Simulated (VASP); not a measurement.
**BaSr: single point with PBEsol**

System: BaSr, a slab with vacuum.

```
Ba Sr
1.0
     4.27835    0.00000    0.00000
     0.00000    6.92083    0.00000
     0.00000    0.00000   22.09635
Ba Sr
2 2
Direct
  0.00000 0.00000 0.36205
  0.68761 0.00000 0.54598
  0.34380 0.50000 0.45402
  0.03141 0.50000 0.63795
```

```json
{
  "Program": "VASP 6.6.1",
  "Task": "single point",
  "Functional": "PBEsol",
  "Potentials or basis": "VASP PAW PBE potentials, release 64 (Ba_sv, Sr_sv)",
  "Cutoff": "520 eV",
  "k mesh": "4 × 3 × 1",
  "Occupations": "methfessel-paxton, width 0.1 eV",
  "Spin": "no spin polarisation"
}
```

- Largest force: 0.257 eV/Å
- Band gap on the k mesh: zero (bands 20 and 21 overlap by 0.11 eV)

Forces on the atoms (eV/Å):
```
Ba  -0.076  0.000  0.104
Ba  -0.163  0.000 -0.089
Sr   0.114  0.000  0.209
Sr   0.125  0.000 -0.224
```

Levels at points of the mesh, in eV from the Fermi level:
```
           k point  band 18  band 19  band 20  band 21  band 22  band 23
(0.00, 0.00, 0.00)    -1.91    -0.74    -0.52     0.19     0.25     0.41
(0.50, 0.00, 0.00)    -0.68    -0.37    -0.17    -0.12     0.16     0.45
```

Wall time 4.5 min on 1 thread of Intel(R) Xeon(R) Platinum 8375C CPU @ 2.90GHz (Ice Lake), on a shared host, peak memory 0.64 GiB.

Caveat: the k points lie up to 0.37 Å⁻¹ apart; the PAW data sets were made with another functional, which shifts forces and pressure a little; spin-orbit coupling is left out, which moves the levels of the heavy elements.
